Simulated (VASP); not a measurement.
Runs of VASP 6.6.1 on WC. The structure is that of space group P-6m2 (No. 187), or close to it. The cells are those of the table. 

```tsv
cell	gap on the mesh (eV)	pressure (GPa)	largest force (eV/Å)
a = 2.901, b = 2.901, c = 2.829 Å, angles 90.2, 89.6, 120.0°, 2 atoms	none	9.6	-
a = 2.901, b = 2.901, c = 2.829 Å, angles 91.1, 87.9, 120.0°, 2 atoms	none	10.2	0.04
a = 2.902, b = 2.901, c = 2.830 Å, angles 91.5, 87.0, 120.0°, 2 atoms	none	10.8	0.09
a = 2.901, b = 2.901, c = 2.829 Å, angles 90.6, 88.7, 120.0°, 2 atoms	none	(a)	0.02
```

Alike in all rows: task single point; level PBE; potentials or basis VASP PAW PBE potentials, release 64 (W_sv, C); no spin polarisation; k mesh 18 × 18 × 16; cutoff (eV) 520; smearing gaussian 0.15 eV.

Q: Fill in the values left out.

A: (a) 9.9.

Caveats: the cell stands under pressure; spin-orbit coupling is left out, which moves the levels of the heavy elements.

A k mesh can miss the band edges, and the runs leave out spin-orbit coupling on W.

A gap of «none» marks levels without a gap at the run's occupations.

Run times: 4 timed runs behind this (PBE single point; inputs of 2 atoms) took 9.1 to 11 min of wall time each, on one MPI rank of Intel Xeon 8259CL. Launch command: `mpirun -np 1 vasp_std > vasp.out`. The hosts were shared with other jobs, which can slow a run.
